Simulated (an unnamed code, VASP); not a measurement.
# Two plane-wave programs on I

The input INCAR:

```
  ALGO = Normal
  EDIFF = 1E-6
  ENCUT = 520
  GGA = PS
  ISIF = 2
  ISMEAR = 0
  LASPH = T
  LCHARG = T
  LELF = T
  LREAL = F
  LVHAR = T
  LWAVE = F
  NBANDS = 10
  NELM = 80
  PREC = Accurate
  SIGMA = 0.1
```

KPOINTS

```
k-points
0
Gamma
  18 18 18
```

POSCAR

```
I
1.0
   -1.6404077006      1.6404077006      3.9414929055
    1.6404077006     -1.6404077006      3.9414929055
    1.6404077006      1.6404077006     -3.9414929055
I
1
Direct
    0.0000000000      0.0000000000      0.0000000000
```

Input for the unnamed code:

```yaml
crystal:
  lattice:
    - [-1.6404077006, 1.6404077006, 3.9414929055]
    - [1.6404077006, -1.6404077006, 3.9414929055]
    - [1.6404077006, 1.6404077006, -3.9414929055]
  atoms:
    - { symbol: I, position: [0.0, 0.0, 0.0] }
basis:
  ecutwfc: 420
kpoints:
  mp_grid: { grid: [18, 18, 18] }
hamiltonian:
  xc: pbesol
scf:
  occupations: { method: gaussian, width: 0.1 }
output:
  forces: true
  stress: true
  eigenvalues: true
```

Alike in both runs: task single point; functional PBEsol; k mesh 18 × 18 × 18; occupations gaussian, width 0.1 eV; no spin polarisation.

|  | VASP | unnamed code |
| --- | --- | --- |
| version | VASP 6.6.1 | unnamed code |
| potentials or method | VASP PAW PBE potentials, release 64 (I) | scalar-relativistic, plane waves, PAW |
| plane-wave cutoff (eV) | 520 | 420 |
| valence electrons in the cell | 7 | 17 |

```tsv
	VASP	unnamed code	unnamed code less VASP
gap on the k mesh at the Fermi level (eV)	none	none	-
pressure (GPa)	-2.4	-2.4	0.00
traceless stress, the component that is largest in VASP (GPa)	2.00	1.99	-0.011
```

VASP's potentials were made for PBE, not for PBEsol. A gap of «none» marks a metal or a gap that the smearing closes. VASP's potentials hold 7 valence electrons a cell and the unnamed code's 17, so a difference there can come from the potentials and not from the codes.

Neither program's run includes spin-orbit coupling.

Time and hardware:

|  | unnamed code | VASP |
| --- | --- | --- |
| wall time | 28 s | not given |
| run on | 1 thread | 1 core |
| processor | not recorded | Intel Xeon 6975P-C (Granite Rapids) |
| launch command | `dft run input.yaml --threads 1 --pin off --max-ram 1331MiB --backend cpu --events-out ev --progress --plain --runs-dir out` | `mpirun -np 1 vasp_std > vasp.out` |

Each time is that of a single run on a host shared with other jobs, which can slow it. A run may also have computed things that aren't shown. The unnamed code was a development build. These times show the scale of the cost.
